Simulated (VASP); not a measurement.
A run of VASP 6.6.1 is set up as follows.

File INCAR:

```
SYSTEM = TaTi
PREC = Accurate ; ENCUT = 500
EDIFF = 1E-7 ; ISMEAR = -1
SIGMA = 0.1 ; LREAL = .False.
LASPH = .True. ; NELM = 120
ALGO = Normal ; ISIF = 3
LWAVE = .False. ; LCHARG = .False.
GGA = PS ; IBRION = 2
NSW = 80 ; EDIFFG = -0.02
GGA_COMPAT = .False. ; NELMIN = 4
```

KPOINTS

```
regular mesh
0
Gamma
  10 10 6
  0 0 0
```

The input POSCAR:

```
TaTi
1.0
    1.6328760000     -2.2974930000      0.0000000000
    1.6328760000      2.2974930000      0.0000000000
    0.0000000000      0.0000000000      4.6841290000
Ti Ta
1 1
Direct
    0.5000000000      0.5000000000      0.5000000000
    0.0000000000      0.0000000000      0.0000000000
```

Potentials or basis: VASP PAW PBE potentials, release 64 (Ti_sv, Ta_pv).

Command:

```bash
$ cat potpaw_PBE.64/Ti_sv/POTCAR potpaw_PBE.64/Ta_pv/POTCAR > POTCAR
$ mpirun -np 1 vasp_std > vasp.out
```

(1) What does it give for the relaxed cell?

(2) Predict the relaxed volume.

Answers

(1) a = 2.810 Å, b = 2.810 Å, c = 4.591 Å, α = 90.00°, β = 90.00°, γ = 109.72°.

(2) 17.07 Å³/atom.

Caveat: the PAW data sets were made with another functional, which shifts forces and pressure a little.

Cost: the PBEsol cell relaxation behind this (2 atoms in its input) took 3.5 min on one MPI rank of Intel Xeon (Emerald Rapids). The host was shared, so the time is rough.
